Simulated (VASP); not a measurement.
# SrIr2 (Fd-3m) in VASP: notebook

Runs on SrIr2. Level: LDA. Tasks: single point.

All numbers are computed with VASP 6.6.1; they aren't measurements. Logs are shortened: lines on timing, memory, paths and dates and some standing lists are left out, and cuts for length are marked.

### 1 The cell of the first run

It takes space group Fd-3m (No. 227, cubic). Conventional cell: a = 7.826 Å, b = 7.826 Å, c = 7.826 Å, α = 90.00°, β = 90.00°, γ = 90.00°. Within 4.3 Å of Sr (site symmetry -43m) lie 12 Ir at 3.24 Å and 4 Sr at 3.39 Å. Within 3.6 Å of Ir (site symmetry -3m) lie 6 Ir at 2.77 Å and 6 Sr at 3.24 Å.

### 2 Single point, LDA

Input file INCAR:

```
SYSTEM = SrIr2
ALGO     = Normal         ! electronic algorithm
EDIFF    = 1E-6           ! SCF threshold, eV
ENCUT    = 500            ! plane-wave cutoff, eV
GGA      = CA             ! functional
GGA_COMPAT= .FALSE.      
ISIF     = 2              ! what is computed and relaxed
ISMEAR   = -1             ! smearing method
LASPH    = .TRUE.         ! aspherical terms in the spheres
LCHARG   = .FALSE.        ! write CHGCAR
LREAL    = .FALSE.        ! projectors in reciprocal space
LWAVE    = .FALSE.        ! write WAVECAR
NBANDS   = 37             ! bands
NELM     = 120            ! most SCF steps
PREC     = Accurate       ! precision mode
SIGMA    = 0.01           ! smearing width, eV
```

Input file KPOINTS:

```
k-points
0
G
  6 6 6
  0 0 0
```

Input file POSCAR:

```
SrIr2
1.0
    0.0000000000      3.9131259737      3.9131259737
    3.9131259737      0.0000000000      3.9131259737
    3.9131259737      3.9131259737      0.0000000000
Sr Ir
2 4
Direct
    0.0000000000      0.0000000000      0.0000000000
    0.2500000000      0.2500000000      0.2500000000
    0.6250000000      0.6250000000      0.6250000000
    0.1250000000      0.6250000000      0.6250000000
    0.6250000000      0.6250000000      0.1250000000
    0.6250000000      0.1250000000      0.6250000000
```

Potentials or basis: VASP PAW LDA potentials, release 64 (Sr_sv, Ir).

Started as:

```bash
$ cat potpaw_LDA.64/Sr_sv/POTCAR potpaw_LDA.64/Ir/POTCAR > POTCAR
$ mpirun -np 1 vasp_std > vasp.out
```

OUTCAR:

```text
SYSTEM = SrIr2
   EDIFF = 1E-6
   ENCUT = 500
   GGA = CA
   ISIF = 2
   ISMEAR = -1
   LASPH = .TRUE.
   LREAL = .FALSE.
   NELM = 120
   PREC = Accurate

 ion  position               nearest neighbor table
   1  0.000  0.000  0.000-   3 3.24   5 3.24   6 3.24   3 3.24   4 3.24   5 3.24   3 3.24   4 3.24
                             6 3.24   4 3.24   5 3.24   6 3.24   2 3.39   2 3.39   2 3.39   2 3.39
   2  0.250  0.250  0.250-   4 3.24   5 3.24   6 3.24   3 3.24   4 3.24   6 3.24   3 3.24   4 3.24
                             5 3.24   3 3.24   5 3.24   6 3.24   1 3.39   1 3.39   1 3.39   1 3.39
   3  0.625  0.625  0.625-   4 2.77   5 2.77   6 2.77   5 2.77   6 2.77   4 2.77   1 3.24   2 3.24
                             1 3.24   2 3.24   1 3.24   2 3.24
   4  0.125  0.625  0.625-   3 2.77   5 2.77   6 2.77   3 2.77   5 2.77   6 2.77   2 3.24   1 3.24
                             1 3.24   2 3.24   2 3.24   1 3.24
   5  0.625  0.625  0.125-   3 2.77   3 2.77   4 2.77   6 2.77   6 2.77   4 2.77   1 3.24   2 3.24
                             1 3.24   2 3.24   1 3.24   2 3.24
   6  0.625  0.125  0.625-   3 2.77   5 2.77   3 2.77   4 2.77   5 2.77   4 2.77   2 3.24   1 3.24
                             2 3.24   2 3.24   1 3.24   1 3.24

  LATTYP: Found a face centered cubic cell.
 ALAT       =     7.8262519474

  Lattice vectors:

 A1 = (   0.0000000000,   3.9131259737,   3.9131259737)
 A2 = (   3.9131259737,   0.0000000000,   3.9131259737)
 A3 = (   3.9131259737,   3.9131259737,   0.0000000000)

Analysis of symmetry for initial positions (statically):
=====================================================================
 Subroutine PRICEL returns:
 Original cell was already a primitive cell.

 Routine SETGRP: Setting up the symmetry group for a
 face centered cubic supercell.

 Subroutine GETGRP returns: Found 48 space group operations
 (whereof 24 operations were pure point group operations)
 out of a pool of 48 trial point group operations.

The static configuration has the point symmetry T_d .
 The point group associated with its full space group is O_h .

Analysis of symmetry for dynamics (positions and initial velocities):
=====================================================================
 Subroutine PRICEL returns:
 Original cell was already a primitive cell.

 Routine SETGRP: Setting up the symmetry group for a
 face centered cubic supercell.

 Subroutine GETGRP returns: Found 48 space group operations
 (whereof 24 operations were pure point group operations)
 out of a pool of 48 trial point group operations.

The dynamic configuration has the point symmetry T_d .
 The point group associated with its full space group is O_h .

 Subroutine INISYM returns: Found 48 space group operations
 (whereof 24 operations are pure point group operations),
[... 101 lines left out ...]
   ISIF   =      2    stress and relaxation
   ISYM   =      2    0-nonsym 1-usesym 2-fastsym
   POTIM  = 0.5000    time-step for ionic-motion
   TEBEG  =    0.0;   TEEND  =   0.0 temperature during run
   PSTRESS=    0.0 pullay stress
   NELECT =      56.0000    total number of electrons
   NUPDOWN=      -1.0000    fix difference up-down
   EMIN   =  10.00;   EMAX   =-10.00  energy-range for DOS
   EFERMI =   0.00;   METHOD = LEGACY
   ISMEAR =    -1;   SIGMA  =   0.01  broadening in eV -4-tet -1-fermi 0-gaus
   EFERMI_NEDOS =   21; number of points for ismear=-14 and -15
   IALGO  =     38    algorithm
   IMIX   =      4    mixing-type and parameters
     AMIX     =   0.40;   BMIX     =  1.00
     AMIX_MAG =   1.60;   BMIX_MAG =  1.00
  volume/ion in A,a.u.               =      19.97       134.79
  Fermi-wavevector in a.u.,A,eV,Ry     =   1.270390  2.400689 21.958311  1.613890
  Thomas-Fermi vector in A             =   2.403380
   LORBIT       =      0    0 simple, 1 ext, 2 COOP (PROOUT), +10 PAW based schemes
   GGA     = CA    functional components
   LHFCALC =     F    Hartree Fock is set to
   AEXX    =    0.0000 exact exchange contribution
   IVDW    =     0    specifies the selected vdW correction
   LEPSILON=     F    determine dielectric tensor
   LRPA    =     F    only Hartree local field effects (RPA)
 non-spin polarized calculation
  energy-cutoff  :      500.00
  volume of cell :      119.84
 maximum number of plane-waves:      3071
   NGX = 21   NGY = 21   NGZ = 21

 number of electron      55.9999999 magnetization

 Free energy of the ion-electron system (eV)
  ---------------------------------------------------
  ext. energy  EPLUGINS =         0.00000000
  ---------------------------------------------------
  free energy    TOTEN  =       -46.39104795 eV

  energy without entropy =      -46.38855411  energy(sigma->0) =      -46.38980103

 E-fermi :   5.3557     XC(G=0): -11.8527

 val. band max:        5.3445287227   @ k =   0.3333   0.1667   0.0000
 cond. band min:       5.3721886980   @ k =   0.5000   0.0000   0.0000
 fundamental gap:      0.0276599752
 Fermi energy:         5.3557097433

 k-point     1 :       0.0000    0.0000    0.0000
  band No.  band energies     occupation
      1     -28.5567      2.00000
      2     -28.3761      2.00000
      3     -11.0011      2.00000
      4     -11.0011      2.00000
      5     -11.0011      2.00000
      6     -10.5213      2.00000
[... 629 lines left out ...]
     36       9.5895      0.00000
     37      10.6970      0.00000

------------------------ aborting loop because EDIFF is reached ----------------------------------------

  FORCE on cell =-STRESS in cart. coord.  units (eV):
  Direction    XX          YY          ZZ          XY          YZ          ZX
  --------------------------------------------------------------------------------------
  -------------------------------------------------------------------------------------
  Total       -9.5847671     -9.5847671     -9.5847671     -0.0000000     -0.0000000      0.0000000
  in kB     -128.1417535   -128.1417535   -128.1417535     -0.0000000     -0.0000000      0.0000000
  external PRESSURE =    -128.1417535 kB  Pullay stress =       0.0000000 kB

 VOLUME and BASIS-vectors are now :
 -----------------------------------------------------------------------------
  energy-cutoff  :      500.00
  volume of cell :      119.84
      direct lattice vectors                 reciprocal lattice vectors
     0.000000000  3.913125974  3.913125974    -0.127775084  0.127775084  0.127775084
     3.913125974  0.000000000  3.913125974     0.127775084 -0.127775084  0.127775084
     3.913125974  3.913125974  0.000000000     0.127775084  0.127775084 -0.127775084

 POSITION                                       TOTAL-FORCE (eV/Angst)
 -----------------------------------------------------------------------------------
      0.00000      0.00000      0.00000         0.000000      0.000000     -0.000000
      1.95656      1.95656      1.95656        -0.000000     -0.000000     -0.000000
      4.89141      4.89141      4.89141         0.000000      0.000000      0.000000
      4.89141      2.93484      2.93484         0.000000      0.000000      0.000000
      2.93484      2.93484      4.89141         0.000000      0.000000      0.000000
      2.93484      4.89141      2.93484         0.000000      0.000000      0.000000
 -----------------------------------------------------------------------------------
    total drift:                                0.000000      0.000000      0.000000

  FREE ENERGIE OF THE ION-ELECTRON SYSTEM (eV)
  ---------------------------------------------------
  free  energy   TOTEN  =       -46.3910479531 eV

  energy  without entropy=      -46.3885541125  energy(sigma->0) =      -46.38980103
```

stdout:

```text
POSCAR found type information on POSCAR SrIr
 POSCAR found :  2 types and       6 ions
 scaLAPACK will be used
 LDA part: xc-table for (Slater(with rela. corr.)+CA(PZ))
 , standard interpolation
 POSCAR, INCAR and KPOINTS ok, starting setup
 FFT: planning ... GRIDC
 FFT: planning ... GRID_SOFT
 FFT: planning ... GRID
 WAVECAR not read
 entering main loop
```

Wall time 43 s (1 thread of Intel Xeon 8481C, shared host); peak memory 0.23 GiB.

Results:

- Free energy: -46.3910 eV
- Pressure: -12.8 GPa
- Band gap on the k mesh: zero (bands 28 and 29 overlap by 1.14 eV)

Caveat: the cell stands under tension; spin-orbit coupling is left out, which moves the levels of the heavy elements.

### 3 Single point, LDA

This run uses another cell than the first one, of 17.60 Å³/atom.

Input file INCAR:

```
SYSTEM = SrIr2
ALGO = Normal
EDIFF = 1E-6
ENCUT = 500
GGA_COMPAT = .False.
ISIF = 2
ISMEAR = -1
LASPH = .True.
LCHARG = .False.
LREAL = .False.
LWAVE = .False.
NBANDS = 37
NELM = 120
PREC = Accurate
SIGMA = 0.01
```

Input file KPOINTS:

```
k-points
0
Gamma
  6 6 6
  0 0 0
```

Edit POSCAR of step 2 so:

```diff
@@ -2,5 +2,5 @@
 1.0
-    0.0000000000      3.9131259737      3.9131259737
-    3.9131259737      0.0000000000      3.9131259737
-    3.9131259737      3.9131259737      0.0000000000
+    0.0000000000      3.7512381837      3.7512381837
+    3.7512381837      0.0000000000      3.7512381837
+    3.7512381837      3.7512381837      0.0000000000
 Sr Ir
```

Potentials or basis: VASP PAW LDA potentials, release 64 (Sr_sv, Ir).

Started as:

```bash
$ cat potpaw_LDA.64/Sr_sv/POTCAR potpaw_LDA.64/Ir/POTCAR > POTCAR
$ mpirun -np 1 vasp_std > vasp.out
```

It took 66 s on 1 thread of Intel Xeon Platinum 8259CL at 2.50GHz (Skylake/Cascade Lake), shared host; peak memory 0.22 GiB.

Results (log left out):

```
Free energy            : -46.7400 eV
Pressure               : 7.4 GPa
Band gap on the k mesh : zero (bands 28 and 29 overlap by 0.94 eV)
```

Levels at points of the mesh, in eV from the Fermi level:
```tsv
k point	band 24	band 25	band 26	band 27	band 28	band 29	band 30	band 31	band 32	band 33
(0.00, 0.00, 0.00)	-0.28	-0.20	-0.20	0.72	0.72	1.43	1.49	1.49	1.49	2.57
(0.50, 0.00, 0.00)	-1.81	-0.45	-0.45	-0.40	0.04	0.04	2.08	2.57	2.63	2.63
(0.50, 0.50, 0.00)	-2.19	-1.67	-1.67	-0.32	-0.32	-0.20	-0.20	2.01	2.01	4.37
```

Caveat: the cell stands under pressure; spin-orbit coupling is left out, which moves the levels of the heavy elements.

### 4 Single point, LDA

This run uses another cell than the first one, of 19.50 Å³/atom.

Input file INCAR:

```
PREC     = Accurate       # precision mode
ENCUT    = 500            # plane-wave cutoff, eV
EDIFF    = 1E-6           # SCF threshold, eV
ISMEAR   = -1             # smearing method
SIGMA    = 0.01           # smearing width, eV
LREAL    = F              # projectors in reciprocal space
LASPH    = T              # aspherical terms in the spheres
NELM     = 120            # most SCF steps
ALGO     = Normal         # electronic algorithm
ISIF     = 2              # what is computed and relaxed
LWAVE    = F              # write WAVECAR
LCHARG   = F              # write CHGCAR
GGA      = CA             # functional
NBANDS   = 37             # bands
GGA_COMPAT= F
```

Input file KPOINTS:

```
regular mesh
0
Gamma
  6 6 6
```

Edit POSCAR of step 3 so:

```diff
@@ -2,5 +2,5 @@
 1.0
-    0.0000000000      3.7512381837      3.7512381837
-    3.7512381837      0.0000000000      3.7512381837
-    3.7512381837      3.7512381837      0.0000000000
+    0.0000000000      3.8818196248      3.8818196248
+    3.8818196248      0.0000000000      3.8818196248
+    3.8818196248      3.8818196248      0.0000000000
 Sr Ir
```

Started as:

```bash
$ cat potpaw_LDA.64/Sr_sv/POTCAR potpaw_LDA.64/Ir/POTCAR > POTCAR
$ mpirun -np 1 vasp_std > vasp.out
```

Wall time 60 s (1 thread of Intel Xeon 8481C, shared host); peak memory 0.23 GiB.

The run converged. Its results:

```
Free energy            : -46.5929 eV
Pressure               : -9.9 GPa
Band gap on the k mesh : zero (bands 28 and 29 overlap by 1.11 eV)
```

Levels at points of the mesh, in eV from the Fermi level:
```tsv
k point	band 24	band 25	band 26	band 27	band 28	band 29	band 30	band 31	band 32	band 33
(0.00, 0.00, 0.00)	-0.23	-0.16	-0.16	0.94	0.94	1.29	1.42	1.42	1.42	2.15
(0.50, 0.00, 0.00)	-1.59	-0.38	-0.38	-0.33	0.02	0.02	1.90	2.15	2.59	2.59
(0.50, 0.50, 0.00)	-1.88	-1.50	-1.50	-0.28	-0.28	-0.16	-0.16	1.85	1.85	3.82
```

Caveat: the cell stands under tension; spin-orbit coupling is left out, which moves the levels of the heavy elements.

### 5 Single point, LDA

This run uses another cell than the first one, of 18.07 Å³/atom.

Input file INCAR:

```
SYSTEM = SrIr2
ALGO = Normal ; EDIFF = 1E-6
ENCUT = 500 ; GGA_COMPAT = .FALSE.
ISIF = 2 ; ISMEAR = -1
LASPH = .TRUE. ; LCHARG = .TRUE.
LELF = .TRUE. ; LREAL = .FALSE.
LVHAR = .TRUE. ; LWAVE = .FALSE.
NBANDS = 37 ; NELM = 120
PREC = Accurate ; SIGMA = 0.01
```

Input file KPOINTS:

```
k-points
0
G
  6 6 6
  0 0 0
```

Edit POSCAR of step 4 so:

```diff
@@ -2,5 +2,5 @@
 1.0
-    0.0000000000      3.8818196248      3.8818196248
-    3.8818196248      0.0000000000      3.8818196248
-    3.8818196248      3.8818196248      0.0000000000
+    0.0000000000      3.7847331541      3.7847331541
+    3.7847331541      0.0000000000      3.7847331541
+    3.7847331541      3.7847331541      0.0000000000
 Sr Ir
```

Started as:

```bash
$ cat potpaw_LDA.64/Sr_sv/POTCAR potpaw_LDA.64/Ir/POTCAR > POTCAR
$ mpirun -np 1 vasp_std > vasp.out
```

Wall time 40 s (1 thread of Intel Xeon 8481C, shared host); peak memory 0.22 GiB.

Results (log left out):

```
Free energy            : -46.8239 eV
Pressure               : 2.0 GPa
Band gap on the k mesh : zero (bands 28 and 29 overlap by 0.97 eV)
```

Levels at points of the mesh, in eV from the Fermi level:
```csv
k point,band 25,band 26,band 27,band 28,band 29,band 30,band 31,band 32
"(0.00, 0.00, 0.00)",-0.19,-0.19,0.78,0.78,1.39,1.46,1.46,1.46
"(0.50, 0.00, 0.00)",-0.43,-0.43,-0.38,0.03,0.03,2.03,2.45,2.62
"(0.50, 0.50, 0.00)",-1.63,-1.63,-0.31,-0.31,-0.19,-0.19,1.97,1.97
```

Caveat: spin-orbit coupling is left out, which moves the levels of the heavy elements.

### 6 Overview

```csv
cell,gap on the mesh (eV),pressure (GPa)
"a = 5.534 Å, angles 60.0°, 6 atoms",none,-12.8
"a = 5.305 Å, angles 60.0°, 6 atoms",none,7.4
"a = 5.490 Å, angles 60.0°, 6 atoms",none,-9.9
"a = 5.352 Å, angles 60.0°, 6 atoms",none,2.0
```

Alike in all rows: task single point; level LDA; potentials or basis VASP PAW LDA potentials, release 64 (Sr_sv, Ir); no spin polarisation; k mesh 6 × 6 × 6; cutoff (eV) 500; smearing fermi-dirac 0.01 eV.

Caveats: spin-orbit coupling is left out, which moves the levels of the heavy elements; the cell stands under tension (at least some runs); the cell stands under pressure (at least some runs).

Total energies depend on the potentials used, so only differences within one code and one set of settings carry meaning.

The gap in the log of VASP goes by the Fermi energy; the results here count the filled bands.